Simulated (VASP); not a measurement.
# KBr in VASP: notebook

KBr is run at these levels: PBE; tasks: relaxation of cell and atoms, single point.

Everything below comes from runs of VASP 6.6.1. Logs are shortened: lines on timing, memory, paths and dates and some standing lists are left out, and cuts for length are marked.

### Step 1. The cell of the first run

It takes space group P-6m2 (No. 187, hexagonal). Conventional cell: a = 4.336 Å, b = 4.336 Å, c = 4.450 Å, α = 90.00°, β = 90.00°, γ = 120.00°. K (site symmetry -6m2) has 6 Br at 3.35 Å and 8 K at 4.34 to 4.45 Å within 4.5 Å. Br (site symmetry -6m2) has 6 K at 3.35 Å and 8 Br at 4.34 to 4.45 Å within 4.5 Å.

The cell was generated, and may not be a known phase.

### Step 2. Relaxation of cell and atoms, PBE

INCAR

```
ALGO = Normal ; EDIFF = 1E-7
EDIFFG = -0.08 ; ENCUT = 500
GGA = PE ; GGA_COMPAT = False
IBRION = 2 ; ISIF = 3
ISMEAR = 0 ; LASPH = True
LCHARG = False ; LREAL = False
LWAVE = False ; NELM = 120
NELMIN = 4 ; NSW = 36
PREC = Accurate ; SIGMA = 0.15
```

KPOINTS

```
k-points
0
Gamma
  4 4 3
```

POSCAR

```
KBr
1.0
    4.3360988300      0.0000000000      0.0000000000
   -2.1680494100      3.7551717400      0.0000000000
    0.0000000000      0.0000000000      4.4504558200
K Br
1 1
Direct
    0.0000000000      0.0000000000      0.0000000000
    0.6666666700      0.3333333300      0.5000000000
```

Potentials or basis: VASP PAW PBE potentials, release 64 (K_sv, Br).

Run with:

```console
> cat potpaw_PBE.64/K_sv/POTCAR potpaw_PBE.64/Br/POTCAR > POTCAR
> mpirun -np 1 vasp_std > vasp.out
```

OUTCAR:

```text
EDIFF = 1E-7
   EDIFFG = -0.08
   ENCUT = 500
   GGA = PE
   IBRION = 2
   ISIF = 3
   ISMEAR = 0
   LASPH = True
   LREAL = False
   NELM = 120
   NELMIN = 4
   NSW = 36
   PREC = Accurate

 ion  position               nearest neighbor table
   1  0.000  0.000  0.000-
   2  0.667  0.333  0.500-

  LATTYP: Found a hexagonal cell.
 ALAT       =     4.3360988300
 C/A-ratio  =     1.0263732434

  Lattice vectors:

 A1 = (   4.3360988300,   0.0000000000,   0.0000000000)
 A2 = (  -2.1680494100,   3.7551717400,   0.0000000000)
 A3 = (   0.0000000000,   0.0000000000,   4.4504558200)

Analysis of symmetry for initial positions (statically):
=====================================================================
 Subroutine PRICEL returns:
 Original cell was already a primitive cell.

 Routine SETGRP: Setting up the symmetry group for a
 hexagonal supercell.

 Subroutine GETGRP returns: Found 12 space group operations
 (whereof 12 operations were pure point group operations)
 out of a pool of 24 trial point group operations.

The static configuration has the point symmetry D_3h.

Analysis of symmetry for dynamics (positions and initial velocities):
=====================================================================
 Subroutine PRICEL returns:
 Original cell was already a primitive cell.

 Routine SETGRP: Setting up the symmetry group for a
 hexagonal supercell.

 Subroutine GETGRP returns: Found 12 space group operations
 (whereof 12 operations were pure point group operations)
 out of a pool of 24 trial point group operations.

The dynamic configuration has the point symmetry D_3h.

 Subroutine INISYM returns: Found 12 space group operations
 (whereof 12 operations are pure point group operations),
 and found     1 'primitive' translations

----------------------------------------------------------------------------------------

                                     Primitive cell

  volume of cell :      72.4659

  direct lattice vectors                    reciprocal lattice vectors
     4.336098830  0.000000000  0.000000000     0.230622050  0.133149702  0.000000000
    -2.168049410  3.755171740  0.000000000     0.000000000  0.266299405  0.000000000
     0.000000000  0.000000000  4.450455820     0.000000000  0.000000000  0.224696085

  length of vectors
     4.336098830  4.336098827  4.450455820     0.266299405  0.266299405  0.224696085

  position of ions in fractional coordinates (direct lattice)
     0.000000000  0.000000000  0.000000000
     0.666666670  0.333333330  0.500000000

  ion indices of the primitive-cell ions
   primitive index   ion index
                 1           1
                 2           2

----------------------------------------------------------------------------------------

 KPOINTS: k-points

Automatic generation of k-mesh.
 Grid dimensions read from file:
 generate k-points for:    4    4    3

 Generating k-lattice:

  Cartesian coordinates                     Fractional coordinates (reciprocal lattice)
     0.057655512  0.033287426  0.000000000     0.250000000 -0.000000000  0.000000000
     0.000000000  0.066574851  0.000000000     0.000000000  0.250000000  0.000000000
     0.000000000  0.000000000  0.074898695     0.000000000  0.000000000  0.333333333

  Length of vectors
     0.066574851  0.066574851  0.074898695

  Shift w.r.t. Gamma in fractional coordinates (k-lattice)
     0.000000000  0.000000000  0.000000000

 Subroutine IBZKPT returns following result:
 ===========================================

 Found      8 irreducible k-points:

 Following reciprocal coordinates:
            Coordinates               Weight
  0.000000  0.000000  0.000000      1.000000
  0.250000  0.000000  0.000000      6.000000
  0.500000  0.000000  0.000000      3.000000
  0.250000  0.250000  0.000000      6.000000
  0.000000  0.000000  0.333333      2.000000
  0.250000  0.000000  0.333333     12.000000
  0.500000  0.000000  0.333333      6.000000
  0.250000  0.250000  0.333333     12.000000
   k-points           NKPTS =      8   k-points in BZ     NKDIM =      8   number of bands    NBANDS=     12
   number of dos      NEDOS =    301   number of ions     NIONS =      2
   total plane-waves  NPLWV =  32768
   dimension x,y,z NGX =    32 NGY =   32 NGZ =   32
   dimension x,y,z NGXF=    64 NGYF=   64 NGZF=   64
   ions per type =               1   1
   NGX,Y,Z   is equivalent  to a cutoff of  12.27, 12.27, 11.95 a.u.
   NGXF,Y,Z  is equivalent  to a cutoff of  24.54, 24.54, 23.91 a.u.
 SYSTEM =  unknown system
   PREC   = accura    normal or accurate (medium, high low for compatibility)
   ISTART =      0    job   : 0-new  1-cont  2-samecut
   ICHARG =      2    charge: 1-file 2-atom 10-const
   ISPIN  =      1    spin polarized calculation?
   LNONCOLLINEAR =      F non collinear calculations
   LSORBIT =      F    spin-orbit coupling
   LASPH  =      T    aspherical Exc in radial PAW
   ENCUT  =  500.0 eV  36.75 Ry    6.06 a.u.   7.91  7.91  8.11*2*pi/ulx,y,z
   NELM   =    120;   NELMIN=  4; NELMDL= -5     # of ELM steps
   EDIFF  = 0.1E-06   stopping-criterion for ELM
   LREAL  =      F    real-space projection
   EDIFFG = -.8E-01   stopping-criterion for IOM
   NSW    =     36    number of steps for IOM
   IBRION =      2    ionic relax: 0-MD 1-quasi-New 2-CG
   NFREE  =      1    steps in history (QN), initial steepest desc. (CG)
   ISIF   =      3    stress and relaxation
   ISYM   =      2    0-nonsym 1-usesym 2-fastsym
   POTIM  = 0.5000    time-step for ionic-motion
   TEBEG  =    0.0;   TEEND  =   0.0 temperature during run
   PSTRESS=    0.0 pullay stress
   NELECT =      16.0000    total number of electrons
   NUPDOWN=      -1.0000    fix difference up-down
   EMIN   =  10.00;   EMAX   =-10.00  energy-range for DOS
   EFERMI =   0.00;   METHOD = LEGACY
   ISMEAR =     0;   SIGMA  =   0.15  broadening in eV -4-tet -1-fermi 0-gaus
   EFERMI_NEDOS =   21; number of points for ismear=-14 and -15
   IALGO  =     38    algorithm
   IMIX   =      4    mixing-type and parameters
     AMIX     =   0.40;   BMIX     =  1.00
     AMIX_MAG =   1.60;   BMIX_MAG =  1.00
  volume/ion in A,a.u.               =      36.23       244.51
  Fermi-wavevector in a.u.,A,eV,Ry     =   0.989472  1.869832 13.320860  0.979056
  Thomas-Fermi vector in A             =   2.121074
   LORBIT       =      0    0 simple, 1 ext, 2 COOP (PROOUT), +10 PAW based schemes
   GGA     = PE    functional components
   LHFCALC =     F    Hartree Fock is set to
   AEXX    =    0.0000 exact exchange contribution
   IVDW    =     0    specifies the selected vdW correction
   LEPSILON=     F    determine dielectric tensor
   LRPA    =     F    only Hartree local field effects (RPA)
 conjugate gradient relaxation of ions
 non-spin polarized calculation
 Gauss-broadening in eV      SIGMA  =   0.15
  energy-cutoff  :      500.00
  volume of cell :       72.47
 maximum number of plane-waves:      1841
 NGX is ok and might be reduce to    32

--------------------------------------- Ionic step        1  -------------------------------------------

 number of electron      15.9999999 magnetization

 Free energy of the ion-electron system (eV)
  ---------------------------------------------------
  ext. energy  EPLUGINS =         0.00000000
  ---------------------------------------------------
  free energy    TOTEN  =        -6.07115122 eV

  energy without entropy =       -6.07115122  energy(sigma->0) =       -6.07115122

------------------------ aborting loop because EDIFF is reached ----------------------------------------

  FORCE on cell =-STRESS in cart. coord.  units (eV):
  Direction    XX          YY          ZZ          XY          YZ          ZX
  --------------------------------------------------------------------------------------
  -------------------------------------------------------------------------------------
  Total        0.5758022      0.5758022     -0.6793972      0.0000000      0.0000000     -0.0000000
  in kB       12.7306454     12.7306454    -15.0210691      0.0000000      0.0000000     -0.0000000
  external PRESSURE =       3.4800739 kB  Pullay stress =       0.0000000 kB

 VOLUME and BASIS-vectors are now :
 -----------------------------------------------------------------------------
  energy-cutoff  :      500.00
  volume of cell :       72.47
      direct lattice vectors                 reciprocal lattice vectors
     4.336098830  0.000000000  0.000000000     0.230622050  0.133149702  0.000000000
    -2.168049410  3.755171740  0.000000000     0.000000000  0.266299405  0.000000000
     0.000000000  0.000000000  4.450455820     0.000000000  0.000000000  0.224696085
[... 37 lines left out ...]
 POSITION                                       TOTAL-FORCE (eV/Angst)
 -----------------------------------------------------------------------------------
      4.39632      0.00000     -0.00000        -0.000000      0.000000      0.000000
      2.19816      1.26911      2.18876         0.000000     -0.000000     -0.000000
 -----------------------------------------------------------------------------------
    total drift:                               -0.000015      0.000008     -0.000000

  FREE ENERGIE OF THE ION-ELECTRON SYSTEM (eV)
  ---------------------------------------------------
  free  energy   TOTEN  =        -6.0944285162 eV

  energy  without entropy=       -6.0944285162  energy(sigma->0) =       -6.09442852

--------------------------------------- Ionic step        3  -------------------------------------------

 number of electron      15.9999998 magnetization

 Free energy of the ion-electron system (eV)
  ---------------------------------------------------
  ext. energy  EPLUGINS =         0.00000000
  ---------------------------------------------------
  free energy    TOTEN  =        -6.11974844 eV

  energy without entropy =       -6.11974844  energy(sigma->0) =       -6.11974844

 E-fermi :  -1.0763     XC(G=0):  -7.1746

 val. band max:       -1.7210762881   @ k =   0.0000   0.0000   0.0000
 cond. band min:       2.3766411929   @ k =   0.0000   0.0000   0.0000
 fundamental gap:      4.0977174810
 Fermi energy:        -1.0763038773

 k-point     1 :       0.0000    0.0000    0.0000
  band No.  band energies     occupation
      1     -29.8823      2.00000
      2     -14.0733      2.00000
      3     -13.3593      2.00000
      4     -13.3593      2.00000
      5     -13.3171      2.00000
      6      -1.8801      2.00000
      7      -1.8801      2.00000
      8      -1.7211      2.00000
      9       2.3766      0.00000
     10       4.6872      0.00000
     11       6.9742      0.00000
     12       6.9742      0.00000

 k-point     2 :       0.2500    0.0000    0.0000
  band No.  band energies     occupation
      1     -29.8799      2.00000
      2     -14.1621      2.00000
      3     -13.3702      2.00000
      4     -13.3095      2.00000
      5     -13.2506      2.00000
      6      -2.4660      2.00000
      7      -1.9402      2.00000
      8      -1.7408      2.00000
      9       3.5257      0.00000
     10       5.0184      0.00000
     11       6.0012      0.00000
     12       7.5672      0.00000
[... 110 lines left out ...]
 POSITION                                       TOTAL-FORCE (eV/Angst)
 -----------------------------------------------------------------------------------
     -0.00000      0.00000      4.19113        -0.000000     -0.000000     -0.000000
      2.27512      1.31354      2.09556         0.000000      0.000000      0.000000
 -----------------------------------------------------------------------------------
    total drift:                               -0.000015      0.000009     -0.000000

  FREE ENERGIE OF THE ION-ELECTRON SYSTEM (eV)
  ---------------------------------------------------
  free  energy   TOTEN  =        -6.1197484358 eV

  energy  without entropy=       -6.1197484357  energy(sigma->0) =       -6.11974844

 reached required accuracy - stopping structural energy minimisation
```

Run time: 22 s. Hardware: 1 thread of Intel Xeon 6975P-C (Granite Rapids), shared host; peak memory 0.18 GiB.

What came out:

* Free energy: -6.1197 eV
* Relaxed volume: 37.58 Å³/atom
* Relaxed cell: a = 4.550 Å, b = 4.550 Å, c = 4.191 Å, α = 90.00°, β = 90.00°, γ = 120.00°
* Space group after relaxing (to 0.1 Å): P-6m2 (No. 187)
* Energy gained by relaxing: 24.3 meV/atom
* Ionic steps: 3
* Pressure after relaxing: 0.1 GPa
* Band gap on the k mesh: 4.10 eV

The path:
| step | energy change (eV) | largest force (eV/Å) | pressure (GPa) | volume (Å³) |
| --- | --- | --- | --- | --- |
| 1 | 0.0000 | 0.0000 | 0.35 | 72.47 |
| 2 | -0.0233 | 0.0000 | 0.28 | 73.27 |
| 3 | -0.0486 | 0.0000 | 0.15 | 75.15 |

Final structure:
```
K Br
1.0
     4.55024    0.00000    0.00000
    -2.27512    3.94062    0.00000
     0.00000    0.00000    4.19113
K Br
1 1
Direct
  0.00000 0.00000 0.00000
  0.66667 0.33333 0.50000
```

Caveat: the k points lie up to 0.50 Å⁻¹ apart in the final cell.

### Step 3. Relaxation of cell and atoms, PBE

This run uses another cell than the first one, of 36.90 Å³/atom.

INCAR

```
  PREC = Accurate
  ENCUT = 500
  EDIFF = 1E-7
  ISMEAR = 0
  SIGMA = 0.15
  LREAL = False
  LASPH = True
  NELM = 120
  ALGO = Normal
  ISIF = 3
  LWAVE = False
  LCHARG = False
  GGA = PE
  IBRION = 2
  NSW = 36
  EDIFFG = -0.08
  GGA_COMPAT = False
  NELMIN = 4
```

KPOINTS

```
Automatic mesh
0
Gamma
  4 4 3
```

POSCAR

```
KBr
1.0
    3.7968516400      0.0000000000      0.0000000000
   -1.8984258200      3.2881699700      0.0000000000
    0.0000000000      0.0000000000      5.9111977000
K Br
1 1
Direct
    0.0000000000      0.0000000000      0.5000000000
    0.6666666700      0.3333333300      0.0000000000
```

Potentials or basis: VASP PAW PBE potentials, release 64 (K_sv, Br).

Run with:

```console
> cat potpaw_PBE.64/K_sv/POTCAR potpaw_PBE.64/Br/POTCAR > POTCAR
> mpirun -np 1 vasp_std > vasp.out
```

It took 81 s on 1 thread of Intel Xeon 6975P-C (Granite Rapids), shared host; peak memory 0.19 GiB.

Results (log left out):

```
Free energy                           : -6.1167 eV
Relaxed volume                        : 38.50 Å³/atom
Relaxed cell                          : a = 4.587 Å, b = 4.587 Å, c = 4.226 Å, α = 90.00°, β = 90.00°, γ = 120.00°
Space group after relaxing (to 0.1 Å) : P-6m2 (No. 187)
Energy gained by relaxing             : 662.9 meV/atom
Ionic steps                           : 8
Pressure after relaxing               : -0.2 GPa
Band gap on the k mesh                : 4.04 eV
```

Step by step:
| step | energy change (eV) | largest force (eV/Å) | pressure (GPa) | volume (Å³) |
| --- | --- | --- | --- | --- |
| 1 | 0.0000 | 0.0000 | -0.57 | 73.80 |
| 2 | -0.9094 | 0.0000 | -0.09 | 71.35 |
| 3 | -1.1830 | 0.0000 | 0.90 | 68.96 |
| 4 | -1.0699 | 0.0000 | 5.15 | 61.81 |
| 5 | -1.2566 | 0.0000 | 2.41 | 65.98 |
| 6 | -1.2539 | 0.0000 | 2.56 | 65.71 |
| 7 | -1.3171 | 0.0000 | 0.77 | 71.92 |
| 8 | -1.3257 | 0.0000 | -0.19 | 77.00 |

Final structure:
```
K Br
1.0
     4.58687    0.00000    0.00000
    -2.29343    3.97234    0.00000
     0.00000    0.00000    4.22580
K Br
1 1
Cartesian
  -2.2934 3.9723 2.1129
  2.2934 1.3241 0.0000
```

Levels at points of the mesh, in eV from the valence-band top:
```
           k point  band 6  band 7  band 8  band 9  band 10  band 11
(0.00, 0.00, 0.00)   -0.15   -0.15    0.00    4.04     6.42     8.65
(0.50, 0.00, 0.00)   -1.13   -0.26   -0.03    5.96     6.95     7.94
```

Caveat: the k points lie up to 0.50 Å⁻¹ apart in the final cell; a cell axis changed by over 15 % at a fixed basis, so the end point is rough.

### Step 4. Relaxation of cell and atoms, PBE

This run uses another cell than the first one, of 36.07 Å³/atom.

INCAR

```
SYSTEM = KBr
PREC = Accurate
ENCUT = 500
EDIFF = 1E-7
ISMEAR = 0
SIGMA = 0.15
LREAL = .False.
LASPH = .True.
NELM = 120
ALGO = Normal
ISIF = 3
LWAVE = .False.
LCHARG = .False.
GGA = PE
IBRION = 2
NSW = 36
EDIFFG = -0.08
GGA_COMPAT = .False.
NELMIN = 4
```

KPOINTS

```
regular mesh
0
Gamma
  3 3 4
  0 0 0
```

POSCAR

```
KBr
1.0
    4.9199492000      0.0000000000      0.0000000000
   -2.4599746000      4.2608009900      0.0000000000
    0.0000000000      0.0000000000      3.4414972100
K Br
1 1
Direct
    0.6666666700      0.3333333300      0.5000000000
    0.0000000000      0.0000000000      0.0000000000
```

Run with:

```console
> cat potpaw_PBE.64/K_sv/POTCAR potpaw_PBE.64/Br/POTCAR > POTCAR
> mpirun -np 1 vasp_std > vasp.out
```

It took 70 s on 1 thread of Intel Xeon 6975P-C (Granite Rapids), shared host; peak memory 0.18 GiB.

Results (log left out):

```yaml
Free_energy: -6.1198 eV
Relaxed_volume: 38.23 Å³/atom
Relaxed_cell: a = 4.599 Å, b = 4.599 Å, c = 4.175 Å, α = 90.00°, β = 90.00°, γ = 120.00°
Space_group_after_relaxing_to_0.1_Å: P-6m2 (No. 187)
Energy_gained_by_relaxing: 172.4 meV/atom
Ionic_steps: 7
Pressure_after_relaxing: -0.1 GPa
Band_gap_on_the_k_mesh: 4.02 eV
```

Stress tensor (GPa, compression positive):
```
-0.10  0.00  0.00
 0.00 -0.10  0.00
 0.00  0.00  0.01
```

The path:
```csv
step,energy change (eV),largest force (eV/Å),pressure (GPa),volume (Å³)
1,0.0000,0.0000,1.83,72.14
2,-0.2237,0.0000,0.41,76.29
3,-0.3135,0.0000,-0.44,80.07
4,-0.3248,0.0000,-0.72,81.67
5,-0.3252,0.0000,-0.77,81.96
6,-0.3388,0.0000,-0.45,79.23
7,-0.3448,0.0000,-0.06,76.46
```

Final structure:
```xyz
2
Lattice="4.5986 0.0000 0.0000 -2.2993 3.9825 0.0000 0.0000 0.0000 4.1753" Properties=species:S:1:pos:R:3 pbc="T T T"
K     2.2993    1.3275    2.0876
Br    0.0000    0.0000    4.1753
```

Levels at points of the mesh, in eV from the valence-band top:
```tsv
k point	band 5	band 6	band 7	band 8	band 9	band 10	band 11	band 12
(0.00, 0.00, 0.00)	-11.67	-0.22	-0.22	0.00	4.02	6.39	8.61	8.61
(0.00, 0.00, 0.50)	-11.42	-1.40	-0.11	-0.11	6.52	7.23	7.88	7.88
```

Caveat: the k points lie up to 0.53 Å⁻¹ apart in the final cell; a cell axis changed by over 15 % at a fixed basis, so the end point is rough.

(Part 1 of 2 ends here.)
